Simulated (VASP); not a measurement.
Write the native input for VASP 6.6.1 that does the following.

- Task: single point
- Functional: PBE
- Potentials or basis: VASP PAW PBE potentials, release 64 (Ti_sv)
- Cutoff: 520 eV
- k mesh: 20 × 20 × 20
- Occupations: gaussian, width 0.15 eV
- Spin: collinear spin
- Starting moments: [0.375] μB
- Fixed moment: 0.375 μB
- Dipole correction: no
- Further INCAR settings: ALGO = Normal; EDIFF = 1e-07; NBANDS = 16

The structure of Ti lies in POSCAR:

```
Ti
1.0
    0.0000000000      2.0559779607      2.0559779607
    2.0559779607      0.0000000000      2.0559779607
    2.0559779607      2.0559779607      0.0000000000
Ti
1
Direct
    0.0000000000      0.0000000000      0.0000000000
```

This isn't the form of Ti at room conditions, which is hcp.

The input as run:

INCAR

```
SYSTEM = Ti
ALGO     = Normal         ! electronic algorithm
EDIFF    = 1E-7           ! SCF threshold, eV
ENCUT    = 520            ! plane-wave cutoff, eV
GGA      = PE             ! functional
ISIF     = 2              ! what is computed and relaxed
ISMEAR   = 0              ! smearing method
ISPIN    = 2              ! spin polarisation
LASPH    = .True.         ! aspherical terms in the spheres
LCHARG   = .False.        ! write CHGCAR
LMAXMIX  = 4              ! l up to which the mixer works
LORBIT   = 11             ! projections on sites
LREAL    = .False.        ! projectors in reciprocal space
LWAVE    = .False.        ! write WAVECAR
MAGMOM   = 0.375          ! initial moments
NBANDS   = 16             ! bands
NELM     = 150            ! most SCF steps
NUPDOWN  = 0.375          ! fixed moment
PREC     = Accurate       ! precision mode
SIGMA    = 0.15           ! smearing width, eV
```

KPOINTS

```
k-points
0
Gamma
  20 20 20
  0 0 0
```

Potentials or basis: VASP PAW PBE potentials, release 64 (Ti_sv).

Command:

```console
$ cat potpaw_PBE.64/Ti_sv/POTCAR > POTCAR
$ mpirun -np 1 vasp_std > vasp.out
```

Results of the run:

```
Pressure                                              : 0.2 GPa
Net moment                                            : 0.38 μB per cell
Site moments                                          : Ti +0.25 μB
Valence electrons inside the program's atomic spheres : Ti 10.26
```

Caveat: the total moment is fixed, so each spin has its own Fermi level and the state may be an excited one.

Wall time 59 s on 1 thread of Intel(R) Xeon(R) 6975P-C (Granite Rapids) (shared host), peak memory 0.23 GiB.
